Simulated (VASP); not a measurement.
Crystal: CsBr.

```
Cs Br
1.0
     4.32562    0.00000    0.00000
     0.00000    4.32562    0.00000
     0.00000    0.00000    4.32562
Cs Br
1 1
Cartesian
  0.0000 0.0000 0.0000
  2.1628 2.1628 2.1628
```

Base run:

```yaml
Program: VASP 6.6.1
Functional: LDA
Potentials_or_basis: VASP PAW LDA potentials, release 64 (Cs_sv, Br)
Cutoff: 500 eV
k_mesh: 6 × 6 × 6
Occupations: fermi-dirac, width 0.05 eV
Spin: no spin polarisation
```

Its results: band gap on the k mesh 4.03 eV (least direct gap 4.04 eV); pressure -1.9 GPa.

**Question.** The run is repeated on the same cell with these changes: functional from LDA to PBEsol; potentials or basis from VASP PAW LDA potentials, release 64 (Cs_sv, Br) to VASP PAW PBE potentials, release 64 (Cs_sv, Br). What comes out?

**Answer.** Band gap on the k mesh 4.22 eV (least direct gap 4.23 eV); pressure -0.7 GPa.

Caveats: spin-orbit coupling is left out, which moves the levels of the heavy elements; the PAW data sets were made with another functional, which shifts forces and pressure a little (at least some runs).

Wall-clock times with 2 atoms in the input: PBEsol single point, 22 s; LDA single point, 23 s. They ran on one MPI rank of Intel Xeon Platinum 8259CL (Skylake/Cascade Lake). Launch command: `mpirun -np 1 vasp_std > vasp.out`. The times give a sense of scale, and aren't a controlled comparison. The hosts were shared, so the times are rough.
